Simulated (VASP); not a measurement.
# Nd2Y2Cl (P-3m1) in VASP: further runs

Runs on Nd2Y2Cl. Level: PBE. Tasks: single point.

All numbers are computed with VASP 6.6.1; they aren't measurements. Logs are shortened: lines on timing, memory, paths and dates and some standing lists are left out, and cuts for length are marked.

## 1. The cell of the first run

It takes space group P-3m1 (No. 164, trigonal). Conventional cell: a = 3.749 Å, b = 3.749 Å, c = 13.169 Å, α = 90.00°, β = 90.00°, γ = 120.00°. Nd (site symmetry 3m) has 3 Cl at 3.14 Å and 3 Y at 3.59 Å and 6 Nd at 3.75 Å within 4.1 Å. Within 4.7 Å of Y (site symmetry 3m) lie 3 Nd at 3.59 Å and 9 Y at 3.61 to 3.75 Å. Within 4.1 Å of Cl (site symmetry -3m) lie 6 Nd at 3.14 Å and 6 Cl at 3.75 Å.

## 2. Single point, PBE (32.06 Å³/atom)

Input file INCAR:

```
ALGO = Normal
EDIFF = 1E-6
ENCUT = 500
GGA = PE
GGA_COMPAT = F
ISIF = 2
ISMEAR = 0
LASPH = T
LCHARG = F
LMAXMIX = 6
LREAL = F
LWAVE = F
NBANDS = 34
NELM = 200
PREC = Accurate
SIGMA = 0.1
```

Input file KPOINTS:

```
k-points
0
Gamma
  12 12 4
```

Input file POSCAR:

```
Nd2Y2Cl
1.0
    3.7494141055      0.0000000000      0.0000000000
   -1.8747070527      3.2470878647      0.0000000000
    0.0000000000      0.0000000000     13.1686947413
Nd Y Cl
2 2 1
Direct
    0.3333333333      0.6666666667      0.8270257279
    0.6666666667      0.3333333333      0.1729742721
    0.3333333333      0.6666666667      0.3902959516
    0.6666666667      0.3333333333      0.6097040484
    0.0000000000      0.0000000000      0.0000000000
```

Potentials or basis: VASP PAW PBE potentials, release 64 (Nd_3, Y_sv, Cl), 4f in core.

Started as:

```
$ cat potpaw_PBE.64/Nd_3/POTCAR potpaw_PBE.64/Y_sv/POTCAR potpaw_PBE.64/Cl/POTCAR > POTCAR
$ mpirun -np 1 vasp_std > vasp.out
```

OUTCAR:

```text
EDIFF = 1E-6
   ENCUT = 500
   GGA = PE
   ISIF = 2
   ISMEAR = 0
   LASPH = T
   LREAL = F
   NELM = 200
   PREC = Accurate

 ion  position               nearest neighbor table
   1  0.333  0.667  0.827-   5 3.14   5 3.14   5 3.14   4 3.59   4 3.59   4 3.59
   2  0.667  0.333  0.173-   5 3.14   5 3.14   5 3.14   3 3.59   3 3.59   3 3.59
   3  0.333  0.667  0.390-   2 3.59   2 3.59   2 3.59   4 3.61   4 3.61   4 3.61
   4  0.667  0.333  0.610-   1 3.59   1 3.59   1 3.59   3 3.61   3 3.61   3 3.61
   5  0.000  0.000  0.000-   1 3.14   2 3.14   2 3.14   1 3.14   2 3.14   1 3.14

  LATTYP: Found a hexagonal cell.
 ALAT       =     3.7494141055
 C/A-ratio  =     3.5122006721

  Lattice vectors:

 A1 = (   3.7494141055,   0.0000000000,   0.0000000000)
 A2 = (  -1.8747070527,   3.2470878647,   0.0000000000)
 A3 = (   0.0000000000,   0.0000000000,  13.1686947413)

Analysis of symmetry for initial positions (statically):
=====================================================================
 Subroutine PRICEL returns:
 Original cell was already a primitive cell.

 Routine SETGRP: Setting up the symmetry group for a
 hexagonal supercell.

 Subroutine GETGRP returns: Found 12 space group operations
 (whereof 12 operations were pure point group operations)
 out of a pool of 24 trial point group operations.

The static configuration has the point symmetry D_3d.

Analysis of symmetry for dynamics (positions and initial velocities):
=====================================================================
 Subroutine PRICEL returns:
 Original cell was already a primitive cell.

 Routine SETGRP: Setting up the symmetry group for a
 hexagonal supercell.

 Subroutine GETGRP returns: Found 12 space group operations
 (whereof 12 operations were pure point group operations)
 out of a pool of 24 trial point group operations.

The dynamic configuration has the point symmetry D_3d.

 Subroutine INISYM returns: Found 12 space group operations
 (whereof 12 operations are pure point group operations),
 and found     1 'primitive' translations

----------------------------------------------------------------------------------------

                                     Primitive cell

  volume of cell :     160.3246

  direct lattice vectors                    reciprocal lattice vectors
     3.749414106  0.000000000  0.000000000     0.266708337  0.153984130  0.000000000
    -1.874707053  3.247087865  0.000000000     0.000000000  0.307968260  0.000000000
     0.000000000  0.000000000 13.168694741     0.000000000  0.000000000  0.075937670

  length of vectors
     3.749414106  3.749414106 13.168694741     0.307968260  0.307968260  0.075937670

  position of ions in fractional coordinates (direct lattice)
     0.333333333  0.666666667  0.827025728
     0.666666667  0.333333333  0.172974272
     0.333333333  0.666666667  0.390295952
     0.666666667  0.333333333  0.609704048
     0.000000000  0.000000000  0.000000000

  ion indices of the primitive-cell ions
   primitive index   ion index
                 1           1
                 2           2
                 3           3
                 4           4
                 5           5

----------------------------------------------------------------------------------------

 KPOINTS: k-points

Automatic generation of k-mesh.
 Grid dimensions read from file:
 generate k-points for:   12   12    4

 Generating k-lattice:

  Cartesian coordinates                     Fractional coordinates (reciprocal lattice)
     0.022225695  0.012832011  0.000000000     0.083333333  0.000000000  0.000000000
     0.000000000  0.025664022  0.000000000     0.000000000  0.083333333  0.000000000
     0.000000000  0.000000000  0.018984418     0.000000000  0.000000000  0.250000000

  Length of vectors
     0.025664022  0.025664022  0.018984418

  Shift w.r.t. Gamma in fractional coordinates (k-lattice)
     0.000000000  0.000000000  0.000000000

 Subroutine IBZKPT returns following result:
 ===========================================

 Found     69 irreducible k-points:

 Following reciprocal coordinates:
            Coordinates               Weight
  0.000000  0.000000  0.000000      1.000000
  0.083333  0.000000  0.000000      6.000000
  0.166667  0.000000  0.000000      6.000000
  0.250000  0.000000  0.000000      6.000000
  0.333333 -0.000000  0.000000      6.000000
  0.416667 -0.000000  0.000000      6.000000
[... 16 lines left out ...]
  0.166667  0.000000  0.250000      6.000000
  0.000000  0.166667  0.250000      6.000000
 [... further k-points ...]
   k-points           NKPTS =     69   k-points in BZ     NKDIM =     69   number of bands    NBANDS=     34
   number of dos      NEDOS =    301   number of ions     NIONS =      5
   total plane-waves  NPLWV =  75264
   dimension x,y,z NGX =    28 NGY =   28 NGZ =   96
   dimension x,y,z NGXF=    56 NGYF=   56 NGZF=  192
   ions per type =               2   2   1
   NGX,Y,Z   is equivalent  to a cutoff of  12.41, 12.41, 12.12 a.u.
   NGXF,Y,Z  is equivalent  to a cutoff of  24.83, 24.83, 24.24 a.u.
 SYSTEM =  unknown system
   PREC   = accura    normal or accurate (medium, high low for compatibility)
   ISTART =      0    job   : 0-new  1-cont  2-samecut
   ICHARG =      2    charge: 1-file 2-atom 10-const
   ISPIN  =      1    spin polarized calculation?
   LNONCOLLINEAR =      F non collinear calculations
   LSORBIT =      F    spin-orbit coupling
   LASPH  =      T    aspherical Exc in radial PAW
   ENCUT  =  500.0 eV  36.75 Ry    6.06 a.u.   6.84  6.84 24.01*2*pi/ulx,y,z
   NELM   =    200;   NELMIN=  2; NELMDL= -5     # of ELM steps
   EDIFF  = 0.1E-05   stopping-criterion for ELM
   LREAL  =      F    real-space projection
   EDIFFG = 0.1E-04   stopping-criterion for IOM
   NSW    =      0    number of steps for IOM
   IBRION =     -1    ionic relax: 0-MD 1-quasi-New 2-CG
   NFREE  =      0    steps in history (QN), initial steepest desc. (CG)
   ISIF   =      2    stress and relaxation
   ISYM   =      2    0-nonsym 1-usesym 2-fastsym
   POTIM  = 0.5000    time-step for ionic-motion
   TEBEG  =    0.0;   TEEND  =   0.0 temperature during run
   PSTRESS=    0.0 pullay stress
   NELECT =      51.0000    total number of electrons
   NUPDOWN=      -1.0000    fix difference up-down
   EMIN   =  10.00;   EMAX   =-10.00  energy-range for DOS
   EFERMI =   0.00;   METHOD = LEGACY
   ISMEAR =     0;   SIGMA  =   0.10  broadening in eV -4-tet -1-fermi 0-gaus
   EFERMI_NEDOS =   21; number of points for ismear=-14 and -15
   IALGO  =     38    algorithm
   IMIX   =      4    mixing-type and parameters
     AMIX     =   0.40;   BMIX     =  1.00
     AMIX_MAG =   1.60;   BMIX_MAG =  1.00
  volume/ion in A,a.u.               =      32.06       216.38
  Fermi-wavevector in a.u.,A,eV,Ry     =   1.117545  2.111853 16.992394  1.248906
  Thomas-Fermi vector in A             =   2.254168
   LORBIT       =      0    0 simple, 1 ext, 2 COOP (PROOUT), +10 PAW based schemes
   GGA     = PE    functional components
   LHFCALC =     F    Hartree Fock is set to
   AEXX    =    0.0000 exact exchange contribution
   IVDW    =     0    specifies the selected vdW correction
   LEPSILON=     F    determine dielectric tensor
   LRPA    =     F    only Hartree local field effects (RPA)
 non-spin polarized calculation
 Gauss-broadening in eV      SIGMA  =   0.10
  energy-cutoff  :      500.00
  volume of cell :      160.32
 maximum number of plane-waves:      4100
   NGX = 13   NGY = 13   NGZ = 49

 number of electron      50.9999998 magnetization

 Free energy of the ion-electron system (eV)
  ---------------------------------------------------
  ext. energy  EPLUGINS =         0.00000000
  ---------------------------------------------------
  free energy    TOTEN  =       -26.82614330 eV

  energy without entropy =      -26.77405631  energy(sigma->0) =      -26.80009981

 E-fermi :   3.6298     XC(G=0):  -9.4102

 val. band max:        3.6293593251   @ k =   0.1667   0.0833   0.2500
 cond. band min:       3.6320994910   @ k =  -0.0833   0.2500   0.2500
 fundamental gap:      0.0027401659
 Fermi energy:         3.6298374637

 k-point     1 :       0.0000    0.0000    0.0000
  band No.  band energies     occupation
      1     -39.1425      2.00000
      2     -39.1133      2.00000
      3     -34.7359      2.00000
      4     -34.7346      2.00000
      5     -19.2613      2.00000
      6     -19.0154      2.00000
[... 26 lines left out ...]
     33       5.2722      0.00000
     34       5.5203      0.00000

 k-point     2 :       0.0833    0.0000    0.0000
  band No.  band energies     occupation
      1     -39.1405      2.00000
      2     -39.1121      2.00000
      3     -34.7318      2.00000
      4     -34.7305      2.00000
      5     -19.2557      2.00000
      6     -19.0277      2.00000
[... 26 lines left out ...]
     33       5.4557      0.00000
     34       5.4975      0.00000

 k-point     3 :       0.1667    0.0000    0.0000
  band No.  band energies     occupation
      1     -39.1348      2.00000
      2     -39.1091      2.00000
      3     -34.7204      2.00000
      4     -34.7192      2.00000
      5     -19.2409      2.00000
      6     -19.0708      2.00000
[... 26 lines left out ...]
     33       5.4891      0.00000
     34       5.5846      0.00000
[... 704 lines left out ...]
 k-point    23 :       0.1667    0.0000    0.2500
  band No.  band energies     occupation
      1     -39.1348      2.00000
      2     -39.1091      2.00000
      3     -34.7204      2.00000
      4     -34.7193      2.00000
      5     -19.2409      2.00000
      6     -19.0709      2.00000
[... 26 lines left out ...]
     33       5.5610      0.00000
     34       5.5852      0.00000

 k-point    24 :       0.0000    0.1667    0.2500
  band No.  band energies     occupation
      1     -39.1348      2.00000
      2     -39.1091      2.00000
      3     -34.7204      2.00000
      4     -34.7193      2.00000
      5     -19.2409      2.00000
      6     -19.0709      2.00000
[... 26 lines left out ...]
     33       5.3957      0.00000
     34       5.6359      0.00000

 [... further k-points ...]

------------------------ aborting loop because EDIFF is reached ----------------------------------------

  FORCE on cell =-STRESS in cart. coord.  units (eV):
  Direction    XX          YY          ZZ          XY          YZ          ZX
  --------------------------------------------------------------------------------------
  -------------------------------------------------------------------------------------
  Total       -1.0409296     -1.0409296     -1.0702071     -0.0000000      0.0000000      0.0000000
  in kB      -10.4023567    -10.4023567    -10.6949373     -0.0000000      0.0000000      0.0000000
  external PRESSURE =     -10.4998836 kB  Pullay stress =       0.0000000 kB

 VOLUME and BASIS-vectors are now :
 -----------------------------------------------------------------------------
  energy-cutoff  :      500.00
  volume of cell :      160.32
      direct lattice vectors                 reciprocal lattice vectors
     3.749414106  0.000000000  0.000000000     0.266708337  0.153984130  0.000000000
    -1.874707053  3.247087865  0.000000000     0.000000000  0.307968260  0.000000000
     0.000000000  0.000000000 13.168694741     0.000000000  0.000000000  0.075937670

 POSITION                                       TOTAL-FORCE (eV/Angst)
 -----------------------------------------------------------------------------------
     -0.00000      2.16473     10.89085         0.000000     -0.000000      0.018279
      1.87471      1.08236      2.27785        -0.000000      0.000000     -0.018279
     -0.00000      2.16473      5.13969         0.000000      0.000000      0.028086
      1.87471      1.08236      8.02901        -0.000000     -0.000000     -0.028086
      0.00000      0.00000      0.00000        -0.000000      0.000000      0.000000
 -----------------------------------------------------------------------------------
    total drift:                               -0.000000      0.000000     -0.000000

  FREE ENERGIE OF THE ION-ELECTRON SYSTEM (eV)
  ---------------------------------------------------
  free  energy   TOTEN  =       -26.8261433014 eV

  energy  without entropy=      -26.7740563092  energy(sigma->0) =      -26.80009981
```

Run time: 3.3 min. Hardware: 1 thread of Intel Xeon 6975P-C (Granite Rapids), shared host; peak memory 0.5 GiB.

What came out:

* Free energy: -26.8261 eV
* Pressure: -1.0 GPa
* Largest force: 0.028 eV/Å
* Band gap on the k mesh: zero (an odd number of electrons rules out a gap without spin polarisation)

Forces in eV/Å, atoms in the order of the input:
```
Nd   0.000  0.000  0.018
Nd   0.000  0.000 -0.018
Y    0.000  0.000  0.028
Y    0.000  0.000 -0.028
Cl   0.000  0.000  0.000
```

Caveat: spin-orbit coupling is left out, which moves the levels of the heavy elements; the 4f electrons are frozen in the core, so they carry no moment and show no levels; an odd number of electrons without spin polarisation forces a metal; a magnetic or distorted state may lie lower; the run has no spin polarisation. With open d or f shells a metallic result of PBE can be an artefact of self-interaction; +U or a hybrid may open a gap.

## 3. Single point, PBE

This run uses another cell than the first one, of 31.07 Å³/atom.

Input file INCAR:

```
  PREC = Accurate
  ENCUT = 500
  EDIFF = 1E-6
  ISMEAR = 0
  SIGMA = 0.2
  LREAL = False
  LASPH = True
  NELM = 200
  ALGO = Normal
  ISIF = 2
  LWAVE = False
  LCHARG = False
  GGA = PE
  NBANDS = 34
  GGA_COMPAT = False
  LMAXMIX = 6
```

Input file KPOINTS:

```
Automatic mesh
0
Gamma
  5 5 2
```

Input file POSCAR:

```
Nd2Y2Cl
1.0
    3.7376160192     -0.0000000028      0.0000000000
   -1.8688080072      3.2368704236      0.0000000000
    0.0000000000      0.0000000000     12.8400682569
Nd Y Cl
2 2 1
Direct
    0.3333333333      0.6666666667      0.3274882755
    0.6666666667      0.3333333333      0.6725117245
    0.3333333333      0.6666666667      0.8902815608
    0.6666666667      0.3333333333      0.1097184392
    0.0000000000      0.0000000000      0.5000000000
```

Potentials or basis: VASP PAW PBE potentials, release 64 (Nd_3, Y_sv, Cl), 4f in core.

Started as:

```
$ cat potpaw_PBE.64/Nd_3/POTCAR potpaw_PBE.64/Y_sv/POTCAR potpaw_PBE.64/Cl/POTCAR > POTCAR
$ mpirun -np 1 vasp_std > vasp.out
```

OUTCAR:

```text
PREC = Accurate
   ENCUT = 500
   EDIFF = 1E-6
   ISMEAR = 0
   LREAL = False
   LASPH = True
   NELM = 200
   ISIF = 2
   GGA = PE

 ion  position               nearest neighbor table
   1  0.333  0.667  0.327-   5 3.09   5 3.09   5 3.09   4 3.53   4 3.53   4 3.53
   2  0.667  0.333  0.673-   5 3.09   5 3.09   5 3.09   3 3.53   3 3.53   3 3.53
   3  0.333  0.667  0.890-   2 3.53   2 3.53   2 3.53   4 3.55   4 3.55   4 3.55
   4  0.667  0.333  0.110-   1 3.53   1 3.53   1 3.53   3 3.55   3 3.55   3 3.55
   5  0.000  0.000  0.500-   1 3.09   2 3.09   1 3.09   2 3.09   2 3.09   1 3.09

  LATTYP: Found a hexagonal cell.
[... 557 lines left out ...]
  -------------------------------------------------------------------------------------
  Total        0.1782130      0.1782130      0.4362574     -0.0000000     -0.0000000     -0.0000000
  in kB        1.8380730      1.8380730      4.4995188     -0.0000000     -0.0000000     -0.0000000
  external PRESSURE =       2.7252216 kB  Pullay stress =       0.0000000 kB

 VOLUME and BASIS-vectors are now :
 -----------------------------------------------------------------------------
  energy-cutoff  :      500.00
  volume of cell :      155.34
      direct lattice vectors                 reciprocal lattice vectors
     3.737616019 -0.000000003  0.000000000     0.267550223  0.154470193  0.000000000
    -1.868808007  3.236870424  0.000000000     0.000000000  0.308940387  0.000000000
     0.000000000  0.000000000 12.840068257     0.000000000  0.000000000  0.077881206

 POSITION                                       TOTAL-FORCE (eV/Angst)
 -----------------------------------------------------------------------------------
      0.00000      2.15791      4.20497        -0.000000     -0.000000      0.051034
      1.86881      1.07896      8.63510        -0.000000      0.000000     -0.051034
      0.00000      2.15791     11.43128        -0.000000      0.000000      0.079145
      1.86881      1.07896      1.40879         0.000000     -0.000000     -0.079145
      0.00000      0.00000      6.42003        -0.000000      0.000000      0.000000
 -----------------------------------------------------------------------------------
    total drift:                                0.000000     -0.000000      0.000000

  FREE ENERGIE OF THE ION-ELECTRON SYSTEM (eV)
  ---------------------------------------------------
  free  energy   TOTEN  =       -26.8756415066 eV

  energy  without entropy=      -26.7059947439  energy(sigma->0) =      -26.79081813
```

OSZICAR:

```text
N       E                     dE             d eps       ncg     rms          rms(c)
DAV:   1     0.365846584418E+03    0.36585E+03   -0.23644E+04   680   0.135E+03
DAV:   2     0.518100406211E+01   -0.36067E+03   -0.34989E+03   772   0.350E+02
DAV:   3    -0.261495986610E+02   -0.31331E+02   -0.30782E+02  1086   0.723E+01
DAV:   4    -0.281959691039E+02   -0.20464E+01   -0.20351E+01  1024   0.173E+01
DAV:   5    -0.282695251492E+02   -0.73556E-01   -0.73522E-01  1006   0.301E+00    0.292E+01
DAV:   6    -0.278306449619E+02    0.43888E+00   -0.92618E+00   848   0.762E+00    0.306E+01
DAV:   7    -0.271638327409E+02    0.66681E+00   -0.13444E+00   938   0.314E+00    0.242E+01
DAV:   8    -0.268854300195E+02    0.27840E+00   -0.18951E+00   876   0.560E+00    0.563E+00
DAV:   9    -0.268741813073E+02    0.11249E-01   -0.18888E-01   868   0.175E+00    0.796E-01
DAV:  10    -0.268750609681E+02   -0.87966E-03   -0.11528E-02   944   0.532E-01    0.356E-01
DAV:  11    -0.268757056674E+02   -0.64470E-03   -0.38338E-03   960   0.272E-01    0.290E-01
DAV:  12    -0.268756590153E+02    0.46652E-04   -0.12063E-03   990   0.102E-01    0.830E-02
DAV:  13    -0.268756398726E+02    0.19143E-04   -0.99181E-05   888   0.403E-02    0.224E-02
DAV:  14    -0.268756423586E+02   -0.24860E-05   -0.14548E-05   846   0.187E-02    0.201E-02
DAV:  15    -0.268756415066E+02    0.85199E-06   -0.24216E-06   632   0.529E-03
   1 F= -.26875642E+02 E0= -.26790818E+02  d E =-.169647E+00
```

stdout:

```text
POSCAR found type information on POSCAR NdY Cl
 POSCAR found :  3 types and       5 ions
 scaLAPACK will be used
 LDA part: xc-table for (Slater+PW92), standard interpolation
 POSCAR, INCAR and KPOINTS ok, starting setup
 FFT: planning ... GRIDC
 FFT: planning ... GRID_SOFT
 FFT: planning ... GRID
 WAVECAR not read
 entering main loop
```

Run time: 36 s. Hardware: 1 thread of Intel Xeon 6975P-C (Granite Rapids), shared host; peak memory 0.28 GiB.

Results:

```
Free energy            : -26.8756 eV
Pressure               : 0.3 GPa
Largest force          : 0.079 eV/Å
Band gap on the k mesh : zero (an odd number of electrons rules out a gap without spin polarisation)
```

Forces on the atoms (eV/Å):
```
Nd   0.000  0.000  0.051
Nd   0.000  0.000 -0.051
Y    0.000  0.000  0.079
Y    0.000  0.000 -0.079
Cl   0.000  0.000  0.000
```

Stress tensor (GPa, compression positive):
```
0.18 0.00 0.00
0.00 0.18 0.00
0.00 0.00 0.45
```

Levels at points of the mesh, in eV from the Fermi level:
| k point | band 23 | band 24 | band 25 | band 26 | band 27 | band 28 | band 29 | band 30 |
| --- | --- | --- | --- | --- | --- | --- | --- | --- |
| (0.00, 0.00, 0.00) | -2.13 | -1.38 | 0.49 | 1.09 | 1.09 | 1.28 | 1.51 | 1.51 |
| (0.00, 0.00, 0.50) | -1.85 | -1.38 | 0.78 | 0.89 | 1.17 | 1.17 | 1.40 | 1.40 |

Caveat: the k points lie up to 0.39 Å⁻¹ apart, too coarse for converged energies and pressures of a metal; spin-orbit coupling is left out, which moves the levels of the heavy elements; the 4f electrons are frozen in the core, so they carry no moment and show no levels; an odd number of electrons without spin polarisation forces a metal; a magnetic or distorted state may lie lower; the run has no spin polarisation. Spin polarisation is off, so any magnetic state and its effect on volume and gap are missing.

[end of part 1 of 2]
